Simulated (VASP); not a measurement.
# BC7 (P-43m) in VASP: notebook, part 2 of 2

VASP 6.6.1.

**4. Single point, PBE**

This run uses another cell than the first one, of 5.93 Å³/atom.

The input, INCAR:

```
SYSTEM = BC7
  PREC = Accurate
  ENCUT = 600
  EDIFF = 1E-6
  ISMEAR = 0
  SIGMA = 0.1
  LREAL = .False.
  LASPH = .True.
  NELM = 120
  ALGO = Normal
  ISIF = 2
  LWAVE = .False.
  LCHARG = .False.
  GGA = PE
  NBANDS = 26
  GGA_COMPAT = .False.
```

The input, KPOINTS:

```
regular mesh
0
Gamma
  8 8 8
  0 0 0
```

The input, POSCAR:

```
BC7
1.0
    3.6197172071      0.0000000000      0.0000000000
    0.0000000000      3.6197172071      0.0000000000
    0.0000000000      0.0000000000      3.6197172071
B C
1 7
Direct
    0.0000000000      0.0000000000      0.0000000000
    0.5000000000      0.5000000000      0.0000000000
    0.7452077543      0.2547922457      0.7452077543
    0.2547922457      0.7452077543      0.7452077543
    0.0000000000      0.5000000000      0.5000000000
    0.2547922457      0.2547922457      0.2547922457
    0.7452077543      0.7452077543      0.2547922457
    0.5000000000      0.0000000000      0.5000000000
```

Potentials or basis: VASP PAW PBE potentials, release 64 (B, C).

Run with:

```bash
cat potpaw_PBE.64/B/POTCAR potpaw_PBE.64/C/POTCAR > POTCAR
mpirun -np 1 vasp_std > vasp.out
```

OUTCAR:

```text
SYSTEM = BC7
   PREC = Accurate
   ENCUT = 600
   EDIFF = 1E-6
   ISMEAR = 0
   LREAL = .False.
   LASPH = .True.
   NELM = 120
   ISIF = 2
   GGA = PE

 ion  position               nearest neighbor table
   1  0.000  0.000  0.000-   3 1.60   4 1.60   6 1.60   7 1.60
   2  0.500  0.500  0.000-   3 1.56   4 1.56   6 1.56   7 1.56
   3  0.745  0.255  0.745-   2 1.56   5 1.56   8 1.56   1 1.60
   4  0.255  0.745  0.745-   2 1.56   5 1.56   8 1.56   1 1.60
   5  0.000  0.500  0.500-   3 1.56   4 1.56   6 1.56   7 1.56
   6  0.255  0.255  0.255-   2 1.56   5 1.56   8 1.56   1 1.60
   7  0.745  0.745  0.255-   2 1.56   5 1.56   8 1.56   1 1.60
   8  0.500  0.000  0.500-   3 1.56   4 1.56   6 1.56   7 1.56

  LATTYP: Found a simple cubic cell.
 ALAT       =     3.6197172071

  Lattice vectors:

 A1 = (   3.6197172071,   0.0000000000,   0.0000000000)
 A2 = (   0.0000000000,   3.6197172071,   0.0000000000)
 A3 = (   0.0000000000,   0.0000000000,   3.6197172071)

Analysis of symmetry for initial positions (statically):
=====================================================================
 Subroutine PRICEL returns:
 Original cell was already a primitive cell.

 Routine SETGRP: Setting up the symmetry group for a
 simple cubic supercell.

 Subroutine GETGRP returns: Found 24 space group operations
 (whereof 24 operations were pure point group operations)
 out of a pool of 48 trial point group operations.

The static configuration has the point symmetry T_d .

Analysis of symmetry for dynamics (positions and initial velocities):
=====================================================================
 Subroutine PRICEL returns:
 Original cell was already a primitive cell.

 Routine SETGRP: Setting up the symmetry group for a
 simple cubic supercell.

 Subroutine GETGRP returns: Found 24 space group operations
 (whereof 24 operations were pure point group operations)
 out of a pool of 48 trial point group operations.

The dynamic configuration has the point symmetry T_d .

 Subroutine INISYM returns: Found 24 space group operations
 (whereof 24 operations are pure point group operations),
 and found     1 'primitive' translations

----------------------------------------------------------------------------------------

                                     Primitive cell

  volume of cell :      47.4268

  direct lattice vectors                    reciprocal lattice vectors
     3.619717207  0.000000000  0.000000000     0.276264676  0.000000000  0.000000000
     0.000000000  3.619717207  0.000000000     0.000000000  0.276264676  0.000000000
     0.000000000  0.000000000  3.619717207     0.000000000  0.000000000  0.276264676

  length of vectors
     3.619717207  3.619717207  3.619717207     0.276264676  0.276264676  0.276264676

  position of ions in fractional coordinates (direct lattice)
     0.000000000  0.000000000  0.000000000
     0.500000000  0.500000000  0.000000000
     0.745207754  0.254792246  0.745207754
     0.254792246  0.745207754  0.745207754
     0.000000000  0.500000000  0.500000000
[... 35 lines left out ...]

 Subroutine IBZKPT returns following result:
 ===========================================

 Found     35 irreducible k-points:

 Following reciprocal coordinates:
            Coordinates               Weight
  0.000000  0.000000  0.000000      1.000000
  0.125000  0.000000  0.000000      6.000000
  0.250000  0.000000  0.000000      6.000000
  0.375000  0.000000  0.000000      6.000000
  0.500000  0.000000  0.000000      3.000000
  0.125000  0.125000  0.000000     12.000000
[... 16 lines left out ...]
  0.375000  0.375000  0.125000     24.000000
  0.500000  0.375000  0.125000     24.000000
 [... further k-points ...]
   k-points           NKPTS =     35   k-points in BZ     NKDIM =     35   number of bands    NBANDS=     26
   number of dos      NEDOS =    301   number of ions     NIONS =      8
   total plane-waves  NPLWV =  27000
   dimension x,y,z NGX =    30 NGY =   30 NGZ =   30
   dimension x,y,z NGXF=    60 NGYF=   60 NGZF=   60
   ions per type =               1   7
   NGX,Y,Z   is equivalent  to a cutoff of  13.78, 13.78, 13.78 a.u.
   NGXF,Y,Z  is equivalent  to a cutoff of  27.56, 27.56, 27.56 a.u.
 SYSTEM =  BC7
   PREC   = accura    normal or accurate (medium, high low for compatibility)
   ISTART =      0    job   : 0-new  1-cont  2-samecut
   ICHARG =      2    charge: 1-file 2-atom 10-const
   ISPIN  =      1    spin polarized calculation?
   LNONCOLLINEAR =      F non collinear calculations
   LSORBIT =      F    spin-orbit coupling
   LASPH  =      T    aspherical Exc in radial PAW
   ENCUT  =  600.0 eV  44.10 Ry    6.64 a.u.   7.23  7.23  7.23*2*pi/ulx,y,z
   NELM   =    120;   NELMIN=  2; NELMDL= -5     # of ELM steps
   EDIFF  = 0.1E-05   stopping-criterion for ELM
   LREAL  =      F    real-space projection
   EDIFFG = 0.1E-04   stopping-criterion for IOM
   NSW    =      0    number of steps for IOM
   IBRION =     -1    ionic relax: 0-MD 1-quasi-New 2-CG
   NFREE  =      0    steps in history (QN), initial steepest desc. (CG)
   ISIF   =      2    stress and relaxation
   ISYM   =      2    0-nonsym 1-usesym 2-fastsym
   POTIM  = 0.5000    time-step for ionic-motion
   TEBEG  =    0.0;   TEEND  =   0.0 temperature during run
   PSTRESS=    0.0 pullay stress
   NELECT =      31.0000    total number of electrons
   NUPDOWN=      -1.0000    fix difference up-down
   EMIN   =  10.00;   EMAX   =-10.00  energy-range for DOS
   EFERMI =   0.00;   METHOD = LEGACY
   ISMEAR =     0;   SIGMA  =   0.10  broadening in eV -4-tet -1-fermi 0-gaus
   EFERMI_NEDOS =   21; number of points for ismear=-14 and -15
   IALGO  =     38    algorithm
   IMIX   =      4    mixing-type and parameters
     AMIX     =   0.40;   BMIX     =  1.00
     AMIX_MAG =   1.60;   BMIX_MAG =  1.00
  volume/ion in A,a.u.               =       5.93        40.01
  Fermi-wavevector in a.u.,A,eV,Ry     =   1.420760  2.684847 27.464166  2.018559
  Thomas-Fermi vector in A             =   2.541641
   LORBIT       =      0    0 simple, 1 ext, 2 COOP (PROOUT), +10 PAW based schemes
   GGA     = PE    functional components
   LHFCALC =     F    Hartree Fock is set to
   AEXX    =    0.0000 exact exchange contribution
   IVDW    =     0    specifies the selected vdW correction
   LEPSILON=     F    determine dielectric tensor
   LRPA    =     F    only Hartree local field effects (RPA)
 non-spin polarized calculation
 Gauss-broadening in eV      SIGMA  =   0.10
  energy-cutoff  :      600.00
  volume of cell :       47.43
 maximum number of plane-waves:      1622
 NGX is ok and might be reduce to    30

 number of electron      30.9999999 magnetization

 Free energy of the ion-electron system (eV)
  ---------------------------------------------------
  ext. energy  EPLUGINS =         0.00000000
  ---------------------------------------------------
  free energy    TOTEN  =       -69.18807215 eV

  energy without entropy =      -69.17387155  energy(sigma->0) =      -69.18097185

 E-fermi :   7.9086     XC(G=0): -12.9824

 val. band max:        7.8937958818   @ k =   0.2500   0.0000   0.0000
 cond. band min:       7.9106153001   @ k =   0.3750   0.3750   0.0000
 fundamental gap:      0.0168194183
 Fermi energy:         7.9085779349

 k-point     1 :       0.0000    0.0000    0.0000
  band No.  band energies     occupation
      1     -11.7270      2.00000
      2      -3.8381      2.00000
      3      -3.8381      2.00000
      4      -3.4355      2.00000
      5      -3.4355      2.00000
      6      -3.4355      2.00000
[... 685 lines left out ...]
     25      20.2398      0.00000
     26      20.5588      0.00000

 [... further k-points ...]
[... 5 lines left out ...]
  --------------------------------------------------------------------------------------
  -------------------------------------------------------------------------------------
  Total       -0.0007725     -0.0007725     -0.0007725      0.0000000     -0.0000000      0.0000000
  in kB       -0.0260964     -0.0260964     -0.0260964      0.0000000     -0.0000000      0.0000000
  external PRESSURE =      -0.0260964 kB  Pullay stress =       0.0000000 kB

 VOLUME and BASIS-vectors are now :
 -----------------------------------------------------------------------------
  energy-cutoff  :      600.00
  volume of cell :       47.43
      direct lattice vectors                 reciprocal lattice vectors
     3.619717207  0.000000000  0.000000000     0.276264676  0.000000000  0.000000000
     0.000000000  3.619717207  0.000000000     0.000000000  0.276264676  0.000000000
     0.000000000  0.000000000  3.619717207     0.000000000  0.000000000  0.276264676

 POSITION                                       TOTAL-FORCE (eV/Angst)
 -----------------------------------------------------------------------------------
      0.00000      0.00000      0.00000         0.000000      0.000000     -0.000000
      1.80986      1.80986      0.00000        -0.000000      0.000000      0.000000
      2.69744      0.92228      2.69744         0.005241     -0.005241      0.005241
      0.92228      2.69744      2.69744        -0.005241      0.005241      0.005241
      0.00000      1.80986      1.80986         0.000000      0.000000      0.000000
      0.92228      0.92228      0.92228        -0.005241     -0.005241     -0.005241
      2.69744      2.69744      0.92228         0.005241      0.005241     -0.005241
      1.80986      0.00000      1.80986         0.000000      0.000000      0.000000
 -----------------------------------------------------------------------------------
    total drift:                               -0.000000     -0.000000      0.000000

  FREE ENERGIE OF THE ION-ELECTRON SYSTEM (eV)
  ---------------------------------------------------
  free  energy   TOTEN  =       -69.1880721501 eV

  energy  without entropy=      -69.1738715545  energy(sigma->0) =      -69.18097185
```

Wall time 41 s (1 thread of Intel Xeon 8481C, shared host); peak memory 0.18 GiB.

Results:

```yaml
Free_energy: -69.1881 eV
Pressure: 0.0 GPa
Largest_force: 0.009 eV/Å
Band_gap_on_the_k_mesh: zero (an odd number of electrons rules out a gap without spin polarisation)
```

Forces in eV/Å, atoms in the order of the input:
```
B    0.000  0.000  0.000
C    0.000  0.000  0.000
C    0.005 -0.005  0.005
C   -0.005  0.005  0.005
C    0.000  0.000  0.000
C   -0.005 -0.005 -0.005
C    0.005  0.005 -0.005
C    0.000  0.000  0.000
```

Levels at points of the mesh, in eV from the Fermi level:
```
           k point  band 12  band 13  band 14  band 15  band 16  band 17  band 18  band 19  band 20  band 21
(0.00, 0.00, 0.00)    -4.29    -4.29     1.59     1.59     1.59     5.58     5.58     5.58     5.86     5.86
(0.50, 0.00, 0.00)    -3.27    -2.73    -2.61    -1.70    -1.70     5.56     5.91    10.66    11.37    11.37
(0.50, 0.50, 0.00)    -4.88    -2.38    -2.02    -0.68    -0.68     8.59     8.59     9.26     9.85    10.60
(0.50, 0.50, 0.50)    -1.88    -1.88    -0.12    -0.12    -0.12     9.05     9.05     9.05     9.10     9.10
```

Caveat: an odd number of electrons without spin polarisation forces a metal; a magnetic or distorted state may lie lower.

**5. The runs side by side**

| task | cell | k mesh | smearing | gap on the mesh (eV) | pressure (GPa) | largest force (eV/Å) |
| --- | --- | --- | --- | --- | --- | --- |
| relaxation of cell and atoms | relaxed from a = 5.021 Å, 8 atoms, atomic positions A | 3 × 3 × 3 | gaussian 0.2 eV | none | 1.2 | 0.01 |
| single point | a = 3.621 Å, 8 atoms, atomic positions B | 6 × 6 × 6 | gaussian 0.1 eV | none | -0.6 | 0.03 |
| single point | a = 3.620 Å, 8 atoms, atomic positions C | 8 × 8 × 8 | gaussian 0.1 eV | none | 0.0 | 0.01 |

Alike in all rows: level PBE; potentials or basis VASP PAW PBE potentials, release 64 (B, C); no spin polarisation; cutoff (eV) 600.

Caveats: some runs use coarse meshes; an odd number of electrons without spin polarisation forces a metal; a magnetic or distorted state may lie lower; the volume moved by over 15 % at a fixed basis, so the end points are rough (at least some runs).

Absolute energies hang on the potentials; compare differences alone.

The gap in the log of VASP goes by the Fermi energy; the results here count the filled bands.